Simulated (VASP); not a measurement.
CdSn2Te (an interface model), 8 atoms in the cell. The cell holds layers of an interface, 8 atoms: a = 4.589 Å, b = 6.489 Å, c = 9.239 Å, α = 90.00°, β = 90.00°, γ = 90.00°. 

```yaml
Program: VASP 6.6.1
Task: single point
Functional: PBEsol
Potentials_or_basis: VASP PAW PBE potentials, release 64 (Sn_d, Te, Cd)
Cutoff: 400 eV
k_mesh: 6 × 4 × 3
Occupations: fermi-dirac, width 0.05 eV
Spin: no spin polarisation
Dipole_correction: no
Further_INCAR_settings: ALGO = Normal; EDIFF = 1e-06; NBANDS = 56
```

Potentials or basis: VASP PAW PBE potentials, release 64 (Sn_d, Te, Cd).

Run with:

```bash
$ cat potpaw_PBE.64/Sn_d/POTCAR potpaw_PBE.64/Te/POTCAR potpaw_PBE.64/Cd/POTCAR > POTCAR
$ mpirun -np 1 vasp_std > vasp.out
```

Hardware: 1 thread of Intel Xeon 8259CL, with other jobs on the host.

Task: How long does it take, and how much memory?

Result: It took 7.7 min on 1 thread of Intel Xeon 8259CL, on a shared host, peak memory 0.42 GiB. Counts: scf iterations 14, k points 28.
